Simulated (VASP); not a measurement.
# BaZrO3 (Pm-3m) in VASP: single point with HSE06

Aim: the single point of BaZrO3 with HSE06.

All numbers are computed with VASP 6.6.1; they aren't measurements. Logs are shortened: lines on timing, memory, paths and dates and some standing lists are left out, and cuts for length are marked.

## 1. The cell of the first run

Symmetry: Pm-3m, No. 221, cubic system. The conventional cell has a = 4.289 Å, b = 4.289 Å, c = 4.289 Å, α = 90.00°, β = 90.00°, γ = 90.00°. Ba (site symmetry m-3m) has 12 O at 3.03 Å and 8 Zr at 3.71 Å within 4.0 Å. Within 2.8 Å of Zr (site symmetry m-3m) lie 6 O at 2.14 Å. Within 2.8 Å of O (site symmetry 4/mmm) lie 2 Zr at 2.14 Å.

## 2. Single point, HSE06 (strain +2.0%)

POSCAR reads:

```
BaZrO3
1.0
    4.2894620125      0.0000000000      0.0000000000
    0.0000000000      4.2894620125      0.0000000000
    0.0000000000      0.0000000000      4.2894620125
Ba Zr O
1 1 3
Direct
    0.0000000000      0.0000000000      0.0000000000
    0.5000000000      0.5000000000      0.5000000000
    0.5000000000      0.5000000000      0.0000000000
    0.5000000000      0.0000000000      0.5000000000
    0.0000000000      0.5000000000      0.5000000000
```

INCAR.step1 reads:

```
PREC = Accurate
ENCUT = 520
EDIFF = 1E-5
ISMEAR = 0
SIGMA = 0.01
LREAL = F
LASPH = T
NELM = 100
ALGO = Normal
ISIF = 2
LWAVE = T
GGA = PE
NBANDS = 28
```

INCAR.step2 reads:

```
PREC = Accurate
ENCUT = 520
EDIFF = 1E-6
ISMEAR = 0
SIGMA = 0.01
LREAL = F
LASPH = T
NELM = 100
ALGO = Normal
ISIF = 2
LWAVE = F
LCHARG = T
GGA = PE
LHFCALC = T
HFSCREEN = 0.2079
PRECFOCK = Fast
LELF = T
LVHAR = T
ISTART = 1
NBANDS = 28
```

KPOINTS reads:

```
Automatic mesh
0
Gamma
  4 4 4
```

Potentials or basis: VASP PAW PBE potentials, release 64 (Ba_sv, Zr_sv, O).

Run with:

```sh
$ cat potpaw_PBE.64/Ba_sv/POTCAR potpaw_PBE.64/Zr_sv/POTCAR potpaw_PBE.64/O/POTCAR > POTCAR
$ cp INCAR.step1 INCAR
$ mpirun -np 1 vasp_std > vasp.out
$ cp INCAR.step2 INCAR
$ mpirun -np 1 vasp_std > vasp.out
```

OUTCAR:

```text
PREC = Accurate
   ENCUT = 520
   EDIFF = 1E-6
   ISMEAR = 0
   LREAL = F
   LASPH = T
   NELM = 100
   ISIF = 2
   GGA = PE
   LHFCALC = T
   HFSCREEN = 0.2079
   PRECFOCK = Fast
   ISTART = 1

 ion  position               nearest neighbor table
   1  0.000  0.000  0.000-   3 3.03   4 3.03   5 3.03   4 3.03   5 3.03   3 3.03   5 3.03   5 3.03
                             3 3.03   4 3.03   4 3.03   3 3.03   2 3.71   2 3.71   2 3.71   2 3.71
   2  0.500  0.500  0.500-   3 2.14   4 2.14   5 2.14   3 2.14   4 2.14   5 2.14   1 3.71   1 3.71
                             1 3.71   1 3.71   1 3.71   1 3.71   1 3.71   1 3.71
   3  0.500  0.500  0.000-   2 2.14   2 2.14   1 3.03   1 3.03   1 3.03   1 3.03
   4  0.500  0.000  0.500-   2 2.14   2 2.14   1 3.03   1 3.03   1 3.03   1 3.03
   5  0.000  0.500  0.500-   2 2.14   2 2.14   1 3.03   1 3.03   1 3.03   1 3.03

  LATTYP: Found a simple cubic cell.
 ALAT       =     4.2894620125

  Lattice vectors:

 A1 = (   4.2894620125,   0.0000000000,   0.0000000000)
 A2 = (   0.0000000000,   4.2894620125,   0.0000000000)
 A3 = (   0.0000000000,   0.0000000000,   4.2894620125)

Analysis of symmetry for initial positions (statically):
=====================================================================
 Subroutine PRICEL returns:
 Original cell was already a primitive cell.

 Routine SETGRP: Setting up the symmetry group for a
 simple cubic supercell.

 Subroutine GETGRP returns: Found 48 space group operations
 (whereof 48 operations were pure point group operations)
 out of a pool of 48 trial point group operations.

The static configuration has the point symmetry O_h .

Analysis of symmetry for dynamics (positions and initial velocities):
=====================================================================
 Subroutine PRICEL returns:
 Original cell was already a primitive cell.

 Routine SETGRP: Setting up the symmetry group for a
 simple cubic supercell.

 Subroutine GETGRP returns: Found 48 space group operations
 (whereof 48 operations were pure point group operations)
 out of a pool of 48 trial point group operations.

The dynamic configuration has the point symmetry O_h .

 Subroutine INISYM returns: Found 48 space group operations
 (whereof 48 operations are pure point group operations),
 and found     1 'primitive' translations

----------------------------------------------------------------------------------------

                                     Primitive cell

  volume of cell :      78.9239

  direct lattice vectors                    reciprocal lattice vectors
     4.289462012  0.000000000  0.000000000     0.233129469  0.000000000  0.000000000
     0.000000000  4.289462012  0.000000000     0.000000000  0.233129469  0.000000000
     0.000000000  0.000000000  4.289462012     0.000000000  0.000000000  0.233129469

  length of vectors
     4.289462012  4.289462012  4.289462012     0.233129469  0.233129469  0.233129469

  position of ions in fractional coordinates (direct lattice)
     0.000000000  0.000000000  0.000000000
     0.500000000  0.500000000  0.500000000
     0.500000000  0.500000000  0.000000000
     0.500000000  0.000000000  0.500000000
     0.000000000  0.500000000  0.500000000

  ion indices of the primitive-cell ions
   primitive index   ion index
                 1           1
                 2           2
                 3           3
                 4           4
                 5           5

----------------------------------------------------------------------------------------

 KPOINTS: Automatic mesh

Automatic generation of k-mesh.
 Grid dimensions read from file:
 generate k-points for:    4    4    4

 Generating k-lattice:

  Cartesian coordinates                     Fractional coordinates (reciprocal lattice)
     0.058282367  0.000000000  0.000000000     0.250000000  0.000000000  0.000000000
     0.000000000  0.058282367  0.000000000     0.000000000  0.250000000  0.000000000
     0.000000000  0.000000000  0.058282367     0.000000000  0.000000000  0.250000000

  Length of vectors
     0.058282367  0.058282367  0.058282367

  Shift w.r.t. Gamma in fractional coordinates (k-lattice)
     0.000000000  0.000000000  0.000000000

 Subroutine IBZKPT returns following result:
 ===========================================

 Found     10 irreducible k-points:

 Following reciprocal coordinates:
            Coordinates               Weight
  0.000000  0.000000  0.000000      1.000000
  0.250000  0.000000  0.000000      6.000000
  0.500000  0.000000  0.000000      3.000000
  0.250000  0.250000  0.000000     12.000000
  0.500000  0.250000  0.000000     12.000000
  0.500000  0.500000  0.000000      3.000000
  0.250000  0.250000  0.250000      8.000000
  0.500000  0.250000  0.250000     12.000000
  0.500000  0.500000  0.250000      6.000000
  0.500000  0.500000  0.500000      1.000000
   k-points           NKPTS =     10   k-points in BZ     NKDIM =     64   number of bands    NBANDS=     28
   number of dos      NEDOS =    301   number of ions     NIONS =      5
   total plane-waves  NPLWV =  32768
   dimension x,y,z NGX =    32 NGY =   32 NGZ =   32
   dimension x,y,z NGXF=    64 NGYF=   64 NGZF=   64
   ions per type =               1   1   3
   NGX,Y,Z   is equivalent  to a cutoff of  12.40, 12.40, 12.40 a.u.
   NGXF,Y,Z  is equivalent  to a cutoff of  24.80, 24.80, 24.80 a.u.
 SYSTEM =  unknown system
   PREC   = accura    normal or accurate (medium, high low for compatibility)
   ISTART =      1    job   : 0-new  1-cont  2-samecut
   ICHARG =      0    charge: 1-file 2-atom 10-const
   ISPIN  =      1    spin polarized calculation?
   LNONCOLLINEAR =      F non collinear calculations
   LSORBIT =      F    spin-orbit coupling
   LASPH  =      T    aspherical Exc in radial PAW
   ENCUT  =  520.0 eV  38.22 Ry    6.18 a.u.   7.98  7.98  7.98*2*pi/ulx,y,z
   NELM   =    100;   NELMIN=  2; NELMDL=  0     # of ELM steps
   EDIFF  = 0.1E-05   stopping-criterion for ELM
   LREAL  =      F    real-space projection
   EDIFFG = 0.1E-04   stopping-criterion for IOM
   NSW    =      0    number of steps for IOM
   IBRION =     -1    ionic relax: 0-MD 1-quasi-New 2-CG
   NFREE  =      0    steps in history (QN), initial steepest desc. (CG)
   ISIF   =      2    stress and relaxation
   ISYM   =      3    0-nonsym 1-usesym 2-fastsym
   POTIM  = 0.5000    time-step for ionic-motion
   TEBEG  =    0.0;   TEEND  =   0.0 temperature during run
   PSTRESS=    0.0 pullay stress
   NELECT =      40.0000    total number of electrons
   NUPDOWN=      -1.0000    fix difference up-down
   EMIN   =  10.00;   EMAX   =-10.00  energy-range for DOS
   EFERMI =   0.00;   METHOD = LEGACY
   ISMEAR =     0;   SIGMA  =   0.01  broadening in eV -4-tet -1-fermi 0-gaus
   EFERMI_NEDOS =   21; number of points for ismear=-14 and -15
   IALGO  =     38    algorithm
   IMIX   =      1    mixing-type and parameters
     AMIX     =   0.40;   BMIX     =  1.00
     AMIX_MAG =   1.60;   BMIX_MAG =  1.00
  volume/ion in A,a.u.               =      15.78       106.52
  Fermi-wavevector in a.u.,A,eV,Ry     =   1.305245  2.466555 23.179759  1.703664
  Thomas-Fermi vector in A             =   2.436127
   LORBIT       =      0    0 simple, 1 ext, 2 COOP (PROOUT), +10 PAW based schemes
   GGA     = PE    functional components
   LHFCALC =     T    Hartree Fock is set to
   PRECFOCK=fast      Normal, Fast or Accurate (Low or Medium for compatibility)
   ENCUT4O =  -1.0   cutoff for four orbital integrals eV
   NKREDX  =     1    reduce k-point grid by
   NKREDY  =     1    reduce k-point grid by
   NKREDZ  =     1    reduce k-point grid by
   AEXX    =    0.2500 exact exchange contribution
   HFSCREEN=    0.2079 screening length (either q_TF or 0.3 A-1)
   HFSCREENC=   0.2079 screening length for correlation (either q_TF or 0.3 A-1)
   ENCUTFOCK=  -1.0 apply spherical cutoff to Coloumb kernel
   IVDW    =     0    specifies the selected vdW correction
   LEPSILON=     F    determine dielectric tensor
   LRPA    =     F    only Hartree local field effects (RPA)
 non-spin polarized calculation
 Gauss-broadening in eV      SIGMA  =   0.01
  energy-cutoff  :      520.00
  volume of cell :       78.92
 maximum number of plane-waves:      2176
 NGX is ok and might be reduce to    32
  NGX = 18; NGY = 18; NGZ = 18

 number of electron      39.9999978 magnetization

 Free energy of the ion-electron system (eV)
  ---------------------------------------------------
  ext. energy  EPLUGINS =         0.00000000
  ---------------------------------------------------
  free energy    TOTEN  =       -49.67509531 eV

  energy without entropy =      -49.67509531  energy(sigma->0) =      -49.67509531

 E-fermi :   2.4092     XC(G=0):  -8.5916

 val. band max:        2.2912991121   @ k =   0.5000   0.5000   0.5000
 cond. band min:       6.7730652080   @ k =   0.0000   0.0000   0.0000
 fundamental gap:      4.4817660958
 Fermi energy:         2.4091890597

 k-point     1 :       0.0000    0.0000    0.0000
  band No.  band energies     occupation
      1     -48.0852      2.00000
      2     -24.7709      2.00000
      3     -24.7709      2.00000
      4     -24.7709      2.00000
      5     -24.6189      2.00000
      6     -15.5458      2.00000
[... 20 lines left out ...]
     27      10.6162      0.00000
     28      10.6162      0.00000

 k-point     2 :       0.2500    0.0000    0.0000
  band No.  band energies     occupation
      1     -48.0839      2.00000
      2     -24.9343      2.00000
      3     -24.7671      2.00000
      4     -24.7671      2.00000
      5     -24.5397      2.00000
      6     -15.5555      2.00000
[... 20 lines left out ...]
     27      10.6157      0.00000
     28      11.4798      0.00000

 k-point     3 :       0.5000    0.0000    0.0000
  band No.  band energies     occupation
      1     -48.0826      2.00000
      2     -25.0567      2.00000
      3     -24.7634      2.00000
      4     -24.7633      2.00000
      5     -24.4965      2.00000
      6     -15.6330      2.00000
[... 20 lines left out ...]
     27      10.9345      0.00000
     28      11.9224      0.00000

 k-point     4 :       0.2500    0.2500    0.0000
  band No.  band energies     occupation
      1     -48.0826      2.00000
      2     -24.9291      2.00000
      3     -24.8768      2.00000
      4     -24.7634      2.00000
      5     -24.5224      2.00000
      6     -15.4411      2.00000
[... 20 lines left out ...]
     27      11.5445      0.00000
     28      11.6096      0.00000

 k-point     5 :       0.5000    0.2500    0.0000
  band No.  band energies     occupation
      1     -48.0814      2.00000
      2     -25.0197      2.00000
      3     -24.8734      2.00000
      4     -24.7596      2.00000
      5     -24.5176      2.00000
      6     -15.4371      2.00000
[... 20 lines left out ...]
     27      11.7705      0.00000
     28      11.7749      0.00000

 k-point     6 :       0.5000    0.5000    0.0000
  band No.  band energies     occupation
      1     -48.0801      2.00000
      2     -24.9785      2.00000
      3     -24.9785      2.00000
      4     -24.7560      2.00000
      5     -24.5428      2.00000
      6     -15.3499      2.00000
[... 20 lines left out ...]
     27      12.7233      0.00000
     28      12.7233      0.00000

 k-point     7 :       0.2500    0.2500    0.2500
  band No.  band energies     occupation
      1     -48.0814      2.00000
      2     -24.9133      2.00000
      3     -24.8726      2.00000
      4     -24.8726      2.00000
      5     -24.5190      2.00000
      6     -15.1069      2.00000
[... 20 lines left out ...]
     27      11.9070      0.00000
     28      11.9070      0.00000

 k-point     8 :       0.5000    0.2500    0.2500
  band No.  band energies     occupation
      1     -48.0801      2.00000
      2     -24.9972      2.00000
      3     -24.8701      2.00000
      4     -24.8684      2.00000
      5     -24.5225      2.00000
      6     -15.0513      2.00000
[... 20 lines left out ...]
     27      11.2178      0.00000
     28      12.3395      0.00000

 k-point     9 :       0.5000    0.5000    0.2500
  band No.  band energies     occupation
      1     -48.0789      2.00000
      2     -24.9739      2.00000
      3     -24.9739      2.00000
      4     -24.8651      2.00000
      5     -24.5283      2.00000
      6     -14.8981      2.00000
[... 20 lines left out ...]
     27      11.7071      0.00000
     28      12.9536      0.00000

 k-point    10 :       0.5000    0.5000    0.5000
  band No.  band energies     occupation
      1     -48.0776      2.00000
      2     -24.9693      2.00000
      3     -24.9693      2.00000
      4     -24.9693      2.00000
      5     -24.5137      2.00000
      6     -14.4122      2.00000
[... 20 lines left out ...]
     27      12.7154      0.00000
     28      12.7154      0.00000

------------------------ aborting loop because EDIFF is reached ----------------------------------------

  FORCE on cell =-STRESS in cart. coord.  units (eV):
  Direction    XX          YY          ZZ          XY          YZ          ZX
  --------------------------------------------------------------------------------------
  -------------------------------------------------------------------------------------
  Total       -4.4326730     -4.4326730     -4.4326730     -0.0000000     -0.0000000      0.0000000
  in kB      -89.9845198    -89.9845198    -89.9845198     -0.0000000     -0.0000000      0.0000000
  external PRESSURE =     -89.9845198 kB  Pullay stress =       0.0000000 kB

 VOLUME and BASIS-vectors are now :
 -----------------------------------------------------------------------------
  energy-cutoff  :      520.00
  volume of cell :       78.92
      direct lattice vectors                 reciprocal lattice vectors
     4.289462012  0.000000000  0.000000000     0.233129469  0.000000000  0.000000000
     0.000000000  4.289462012  0.000000000     0.000000000  0.233129469  0.000000000
     0.000000000  0.000000000  4.289462012     0.000000000  0.000000000  0.233129469

 POSITION                                       TOTAL-FORCE (eV/Angst)
 -----------------------------------------------------------------------------------
      0.00000      0.00000      0.00000         0.000000      0.000000      0.000000
      2.14473      2.14473      2.14473         0.000000      0.000000      0.000000
      2.14473      2.14473      0.00000         0.000000      0.000000      0.000000
      2.14473      0.00000      2.14473         0.000000      0.000000      0.000000
      0.00000      2.14473      2.14473         0.000000      0.000000      0.000000
 -----------------------------------------------------------------------------------
    total drift:                                0.000002      0.000002      0.000002

  FREE ENERGIE OF THE ION-ELECTRON SYSTEM (eV)
  ---------------------------------------------------
  free  energy   TOTEN  =       -49.6750953056 eV

  energy  without entropy=      -49.6750953056  energy(sigma->0) =      -49.67509531
```

It took 33 min on 1 thread of Oxide Virtual Turin-like, shared host; peak memory 0.26 GiB.

What came out:

- Free energy: -49.6751 eV
- Pressure: -9.0 GPa
- Band gap on the k mesh: 4.48 eV (least direct gap 4.82 eV)

Caveat: the cell differs from its parent crystal (strain +2.0%); the cell stands under tension; the PAW data sets were made with another functional, which shifts forces and pressure a little; spin-orbit coupling is left out, which moves the levels of the heavy elements. A k mesh can miss the band edges.
